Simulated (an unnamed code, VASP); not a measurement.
One calculation of MoSeS, two programs

```
CELL_PARAMETERS angstrom
3.25012 0.00000 0.00000
-1.62506 2.81469 0.00000
0.00000 0.00000 30.77512
ATOMIC_POSITIONS crystal
Mo 0.33333 0.66667 0.29426
S 0.66667 0.33333 0.34363
Se 0.66667 0.33333 0.23944
```

Alike in both runs: task single point; functional PBE; k mesh 12 × 12 × 1; no spin polarisation.

|  | VASP | unnamed code |
| --- | --- | --- |
| version | VASP 6.6.1 | unnamed code |
| potentials or method | VASP PAW PBE potentials, release 64 (Mo_sv, S, Se) | plane waves, PAW |
| plane-wave cutoff (eV) | 400 | 420 |
| occupations | gaussian, width 0.01 eV | fixed |
| valence electrons in the cell | 26 | 36 |

VASP gave:

- gap on the k mesh at the Fermi level (eV): 1.51
- rms of the force components (eV/Å): 0.129

Q: Which values does the unnamed code return?

A: gap on the k mesh at the Fermi level (eV): 1.50; rms of the force components (eV/Å): 0.115.

Atom by atom the forces differ by 0.019 eV/Å (rms over components). VASP's potentials hold 26 valence electrons a cell and the unnamed code's 36, so a difference there can come from the potentials and not from the codes.

How long it took:

|  | VASP | unnamed code |
| --- | --- | --- |
| wall time | not given | 7.3 s |
| run on | 1 core | 2 threads |
| processor | Intel Xeon 8259CL | Arm Neoverse V2 |
| launch command | `mpirun -np 1 vasp_std > vasp.out` | `dft run input.yaml --threads 2 --pin off --max-ram 2764MiB --backend cpu --events-out ev --progress --plain --runs-dir out` |

Each time is that of a single run on a shared host, so it is rough. A time includes anything else that the run computed. The unnamed code was a development build.
